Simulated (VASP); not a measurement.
# Os (Fm-3m) in VASP: single point with PBEsol

Aim: the single point of Os with PBEsol.

Program: VASP 6.6.1. These are calculated values, not measurements. Logs are shortened: lines on timing, memory, paths and dates and some standing lists are left out, and cuts for length are marked.

### Step 1. The cell of the first run

It takes space group Fm-3m (No. 225, cubic). The conventional cell has a = 3.821 Å, b = 3.821 Å, c = 3.821 Å, α = 90.00°, β = 90.00°, γ = 90.00°. Within 3.6 Å of Os (site symmetry m-3m) lie 12 Os at 2.70 Å.

This isn't the form of Os at room conditions, which is hcp.

### Step 2. Single point, PBEsol

Input file INCAR:

```
PREC = Accurate ; ENCUT = 600
EDIFF = 1E-6 ; ISMEAR = 1
SIGMA = 0.05 ; LREAL = False
LASPH = True ; NELM = 120
ALGO = Normal ; ISIF = 2
LWAVE = False ; LCHARG = False
GGA = PS ; NBANDS = 24
GGA_COMPAT = False
```

Input file KPOINTS:

```
Automatic mesh
0
Gamma
  7 7 7
```

Input file POSCAR:

```
Os
1.0
    3.8211626945      0.0000000000      0.0000000000
    0.0000000000      3.8211626945      0.0000000000
    0.0000000000      0.0000000000      3.8211626945
Os
4
Direct
    0.0000000000      0.0000000000      0.0000000000
    0.0000000000      0.5000000000      0.5000000000
    0.5000000000      0.0000000000      0.5000000000
    0.5000000000      0.5000000000      0.0000000000
```

Potentials or basis: VASP PAW PBE potentials, release 64 (Os).

Started as:

```console
> cat potpaw_PBE.64/Os/POTCAR > POTCAR
> mpirun -np 1 vasp_std > vasp.out
```

OUTCAR:

```text
PREC = Accurate
   ENCUT = 600
   EDIFF = 1E-6
   ISMEAR = 1
   LREAL = False
   LASPH = True
   NELM = 120
   ISIF = 2
   GGA = PS

 ion  position               nearest neighbor table
   1  0.000  0.000  0.000-   2 2.70   3 2.70   4 2.70   2 2.70   3 2.70   2 2.70   4 2.70   2 2.70
                             3 2.70   4 2.70   3 2.70   4 2.70
   2  0.000  0.500  0.500-   1 2.70   3 2.70   4 2.70   1 2.70   4 2.70   1 2.70   3 2.70   1 2.70
                             3 2.70   4 2.70   4 2.70   3 2.70
   3  0.500  0.000  0.500-   1 2.70   2 2.70   4 2.70   1 2.70   4 2.70   2 2.70   4 2.70   4 2.70
                             1 2.70   2 2.70   1 2.70   2 2.70
   4  0.500  0.500  0.000-   1 2.70   2 2.70   3 2.70   2 2.70   3 2.70   1 2.70   3 2.70   3 2.70
                             1 2.70   2 2.70   2 2.70   1 2.70

  LATTYP: Found a simple cubic cell.
 ALAT       =     3.8211626945

  Lattice vectors:

 A1 = (   3.8211626945,   0.0000000000,   0.0000000000)
 A2 = (   0.0000000000,   3.8211626945,   0.0000000000)
 A3 = (   0.0000000000,   0.0000000000,   3.8211626945)

Analysis of symmetry for initial positions (statically):
=====================================================================
 Subroutine PRICEL returns following result:

  LATTYP: Found a face centered cubic cell.
 ALAT       =     3.8211626945

  Lattice vectors:

 A1 = (   1.9105813472,  -1.9105813472,   0.0000000000)
 A2 = (   1.9105813472,   0.0000000000,   1.9105813472)
 A3 = (   0.0000000000,  -1.9105813472,   1.9105813472)

   4 primitive cells build up your supercell.

 Routine SETGRP: Setting up the symmetry group for a
 simple cubic supercell.

 Subroutine GETGRP returns: Found 48 space group operations
 (whereof 48 operations were pure point group operations)
 out of a pool of 48 trial point group operations.

The static configuration has the point symmetry O_h .

Analysis of symmetry for dynamics (positions and initial velocities):
=====================================================================
 Subroutine PRICEL returns following result:

  LATTYP: Found a face centered cubic cell.
 ALAT       =     3.8211626945

  Lattice vectors:

 A1 = (   1.9105813472,  -1.9105813472,   0.0000000000)
 A2 = (   1.9105813472,   0.0000000000,   1.9105813472)
 A3 = (   0.0000000000,  -1.9105813472,   1.9105813472)

   4 primitive cells build up your supercell.

 Routine SETGRP: Setting up the symmetry group for a
 simple cubic supercell.

 Subroutine GETGRP returns: Found 48 space group operations
 (whereof 48 operations were pure point group operations)
 out of a pool of 48 trial point group operations.

The dynamic configuration has the point symmetry O_h .

 Subroutine INISYM returns: Found 48 space group operations
 (whereof 48 operations are pure point group operations),
 and found     4 'primitive' translations

----------------------------------------------------------------------------------------

                                     Primitive cell

  volume of cell :      13.9485

  direct lattice vectors                    reciprocal lattice vectors
     1.910581347 -1.910581347  0.000000000     0.261700451 -0.261700451 -0.261700451
     1.910581347  0.000000000  1.910581347     0.261700451  0.261700451  0.261700451
     0.000000000 -1.910581347  1.910581347    -0.261700451 -0.261700451  0.261700451

  length of vectors
     2.701970053  2.701970053  2.701970053     0.453278477  0.453278477  0.453278477

  position of ions in fractional coordinates (direct lattice)
     0.000000000  0.000000000  0.000000000

  ion indices of the primitive-cell ions
   primitive index   ion index
                 1           1

----------------------------------------------------------------------------------------

 KPOINTS: Automatic mesh

Automatic generation of k-mesh.
 Grid dimensions read from file:
 generate k-points for:    7    7    7

 Generating k-lattice:

  Cartesian coordinates                     Fractional coordinates (reciprocal lattice)
     0.037385779  0.000000000  0.000000000     0.142857143  0.000000000  0.000000000
     0.000000000  0.037385779  0.000000000     0.000000000  0.142857143  0.000000000
     0.000000000  0.000000000  0.037385779     0.000000000  0.000000000  0.142857143

  Length of vectors
     0.037385779  0.037385779  0.037385779

  Shift w.r.t. Gamma in fractional coordinates (k-lattice)
     0.000000000  0.000000000  0.000000000

 Subroutine IBZKPT returns following result:
 ===========================================

 Found     20 irreducible k-points:

 Following reciprocal coordinates:
            Coordinates               Weight
  0.000000  0.000000  0.000000      1.000000
  0.142857  0.000000  0.000000      6.000000
  0.285714  0.000000  0.000000      6.000000
  0.428571  0.000000  0.000000      6.000000
  0.142857  0.142857  0.000000     12.000000
  0.285714  0.142857  0.000000     24.000000
[... 12 lines left out ...]
  0.428571  0.428571  0.285714     24.000000
  0.428571  0.428571  0.428571      8.000000
   k-points           NKPTS =     20   k-points in BZ     NKDIM =     20   number of bands    NBANDS=     24
   number of dos      NEDOS =    301   number of ions     NIONS =      4
   total plane-waves  NPLWV =  32768
   dimension x,y,z NGX =    32 NGY =   32 NGZ =   32
   dimension x,y,z NGXF=    64 NGYF=   64 NGZF=   64
   ions per type =               4
   NGX,Y,Z   is equivalent  to a cutoff of  13.92, 13.92, 13.92 a.u.
   NGXF,Y,Z  is equivalent  to a cutoff of  27.84, 27.84, 27.84 a.u.
 SYSTEM =  unknown system
   PREC   = accura    normal or accurate (medium, high low for compatibility)
   ISTART =      0    job   : 0-new  1-cont  2-samecut
   ICHARG =      2    charge: 1-file 2-atom 10-const
   ISPIN  =      1    spin polarized calculation?
   LNONCOLLINEAR =      F non collinear calculations
   LSORBIT =      F    spin-orbit coupling
   LASPH  =      T    aspherical Exc in radial PAW
   ENCUT  =  600.0 eV  44.10 Ry    6.64 a.u.   7.63  7.63  7.63*2*pi/ulx,y,z
   NELM   =    120;   NELMIN=  2; NELMDL= -5     # of ELM steps
   EDIFF  = 0.1E-05   stopping-criterion for ELM
   LREAL  =      F    real-space projection
[... 7 lines left out ...]
   TEBEG  =    0.0;   TEEND  =   0.0 temperature during run
   PSTRESS=    0.0 pullay stress
   NELECT =      32.0000    total number of electrons
   NUPDOWN=      -1.0000    fix difference up-down
   EMIN   =  10.00;   EMAX   =-10.00  energy-range for DOS
   EFERMI =   0.00;   METHOD = LEGACY
   ISMEAR =     1;   SIGMA  =   0.05  broadening in eV -4-tet -1-fermi 0-gaus
   EFERMI_NEDOS =   21; number of points for ismear=-14 and -15
   IALGO  =     38    algorithm
   IMIX   =      4    mixing-type and parameters
     AMIX     =   0.40;   BMIX     =  1.00
     AMIX_MAG =   1.60;   BMIX_MAG =  1.00
  volume/ion in A,a.u.               =      13.95        94.13
  Fermi-wavevector in a.u.,A,eV,Ry     =   1.360179  2.570365 25.171949  1.850086
  Thomas-Fermi vector in A             =   2.486863
   LORBIT       =      0    0 simple, 1 ext, 2 COOP (PROOUT), +10 PAW based schemes
   GGA     = PS    functional components
   LHFCALC =     F    Hartree Fock is set to
   AEXX    =    0.0000 exact exchange contribution
   IVDW    =     0    specifies the selected vdW correction
   LEPSILON=     F    determine dielectric tensor
   LRPA    =     F    only Hartree local field effects (RPA)
 non-spin polarized calculation
 Methfessel and Paxton  Order N= 1 SIGMA  =   0.05
  energy-cutoff  :      600.00
  volume of cell :       55.79
 maximum number of plane-waves:      1876
 NGX is ok and might be reduce to    32

 number of electron      32.0000002 magnetization

 Free energy of the ion-electron system (eV)
  ---------------------------------------------------
  ext. energy  EPLUGINS =         0.00000000
  ---------------------------------------------------
  free energy    TOTEN  =       -48.36970482 eV

  energy without entropy =      -48.36881969  energy(sigma->0) =      -48.36940977

 E-fermi :   9.1771     XC(G=0): -14.1694

 val. band max:        9.1667450462   @ k =   0.2857   0.2857   0.0000
 cond. band min:       9.1878745593   @ k =   0.4286   0.1429   0.0000
 fundamental gap:      0.0211295131
 Fermi energy:         9.1770616595

 k-point     1 :       0.0000    0.0000    0.0000
  band No.  band energies     occupation
      1      -1.6719      2.00000
      2       1.5616      2.00000
      3       1.5616      2.00000
      4       1.5616      2.00000
      5       2.2904      2.00000
      6       2.2904      2.00000
[... 16 lines left out ...]
     23      12.4173      0.00000
     24      12.4173      0.00000

 k-point     2 :       0.1429    0.0000    0.0000
  band No.  band energies     occupation
      1      -1.3519      2.00000
      2       1.7061      2.00000
      3       1.8174      2.00000
      4       1.8174      2.00000
      5       2.4358      2.00000
      6       2.5231      2.00000
[... 16 lines left out ...]
     23      14.3757      0.00000
     24      14.3757      0.00000

 k-point     3 :       0.2857    0.0000    0.0000
  band No.  band energies     occupation
      1      -0.4463      2.00000
      2       1.9936      2.00000
      3       2.5010      2.00000
      4       2.5010      2.00000
      5       2.8610      2.00000
      6       3.2111      2.00000
[... 16 lines left out ...]
     23      16.6374      0.00000
     24      16.6374      0.00000
[... 406 lines left out ...]
 k-point    19 :       0.4286    0.4286    0.2857
  band No.  band energies     occupation
      1       1.6705      2.00000
      2       2.0743      2.00000
      3       2.0743      2.00000
      4       2.2504      2.00000
      5       5.2983      2.00000
      6       5.5192      2.00000
[... 16 lines left out ...]
     23      13.0245      0.00000
     24      13.9499      0.00000

 k-point    20 :       0.4286    0.4286    0.4286
  band No.  band energies     occupation
      1       1.4743      2.00000
      2       1.6731      2.00000
      3       1.6731      2.00000
      4       1.6731      2.00000
      5       5.8155      2.00000
      6       5.8155      2.00000
[... 16 lines left out ...]
     23      12.3569      0.00000
     24      12.3569      0.00000

------------------------ aborting loop because EDIFF is reached ----------------------------------------

  FORCE on cell =-STRESS in cart. coord.  units (eV):
  Direction    XX          YY          ZZ          XY          YZ          ZX
  --------------------------------------------------------------------------------------
  -------------------------------------------------------------------------------------
  Total        0.2354836      0.2354836      0.2354836      0.0000000      0.0000000     -0.0000000
  in kB        6.7621481      6.7621481      6.7621481      0.0000000      0.0000000     -0.0000000
  external PRESSURE =       6.7621481 kB  Pullay stress =       0.0000000 kB

 VOLUME and BASIS-vectors are now :
 -----------------------------------------------------------------------------
  energy-cutoff  :      600.00
  volume of cell :       55.79
      direct lattice vectors                 reciprocal lattice vectors
     3.821162694  0.000000000  0.000000000     0.261700451  0.000000000  0.000000000
     0.000000000  3.821162694  0.000000000     0.000000000  0.261700451  0.000000000
     0.000000000  0.000000000  3.821162694     0.000000000  0.000000000  0.261700451

 POSITION                                       TOTAL-FORCE (eV/Angst)
 -----------------------------------------------------------------------------------
      0.00000      0.00000      0.00000        -0.000000     -0.000000     -0.000000
      0.00000      1.91058      1.91058         0.000000      0.000000      0.000000
      1.91058      0.00000      1.91058         0.000000     -0.000000     -0.000000
      1.91058      1.91058      0.00000        -0.000000      0.000000      0.000000
 -----------------------------------------------------------------------------------
    total drift:                                0.000000     -0.000000     -0.000000

  FREE ENERGIE OF THE ION-ELECTRON SYSTEM (eV)
  ---------------------------------------------------
  free  energy   TOTEN  =       -48.3697048153 eV

  energy  without entropy=      -48.3688196890  energy(sigma->0) =      -48.36940977
```

It took 13 s on 1 thread of Intel Xeon (Emerald Rapids), shared host; peak memory 0.18 GiB.

What came out:

```yaml
Free_energy: -48.3697 eV
Pressure: 0.7 GPa
Band_gap_on_the_k_mesh: zero (bands 16 and 17 overlap by 3.30 eV)
```

Caveat: the PAW data sets were made with another functional, which shifts forces and pressure a little; spin-orbit coupling is left out, which moves the levels of the heavy elements.

The gap in the log of VASP goes by the Fermi energy; the results here count the filled bands.